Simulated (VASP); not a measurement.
Here is a VASP 6.6.1 calculation.

INCAR

```
SYSTEM = CdAu
  ALGO = Normal
  EDIFF = 1E-7
  EDIFFG = -0.02
  ENCUT = 600
  IBRION = 2
  ISIF = 3
  ISMEAR = 1
  LASPH = .True.
  LCHARG = .False.
  LREAL = .False.
  LWAVE = .False.
  NELM = 60
  NSW = 80
  PREC = Accurate
  SIGMA = 0.1
```

KPOINTS

```
k-points
0
Gamma
  16 16 10
  0 0 0
```

POSCAR

```
CdAu
1.0
    3.0903320800      0.0000000000      0.0000000000
   -1.5451660400      2.6763060800      0.0000000000
    0.0000000000      0.0000000000      4.6012820500
Cd Au
1 1
Direct
    0.0000000000      0.0000000000      0.0000000000
    0.3333333333      0.6666666667      0.5000000000
```

Potentials or basis: VASP PAW LDA potentials, release 64 (Cd, Au).

Run with:

```sh
$ cat potpaw_LDA.64/Cd/POTCAR potpaw_LDA.64/Au/POTCAR > POTCAR
$ mpirun -np 1 vasp_std > vasp.out
```

**Question.** Estimate the relaxed cell.

**Answer.** a = 2.989 Å, b = 2.989 Å, c = 4.586 Å, α = 90.00°, β = 90.00°, γ = 120.00°.

**Question.** What does it give for the space group after relaxing (to 0.1 Å)?

**Answer.** P-6m2 (No. 187).

**Question.** Estimate the relaxed volume.

**Answer.** 17.75 Å³/atom.

**Question.** What does it give for the band gap on the k mesh?

**Answer.** Zero (an odd number of electrons rules out a gap without spin polarisation).

Final structure:
```
CELL_PARAMETERS angstrom
2.98946 0.00000 0.00000
-1.49473 2.58895 0.00000
0.00000 0.00000 4.58603
ATOMIC_POSITIONS crystal
Cd 0.00000 0.00000 0.00000
Au 0.33333 0.66667 0.50000
```

Caveat: spin-orbit coupling is left out, which moves the levels of the heavy elements.

Timing: the LDA cell relaxation behind this (2 atoms in its input) needed 20 min of wall time on one MPI rank of virtual AMD Turin. The host was shared, so the time is rough.
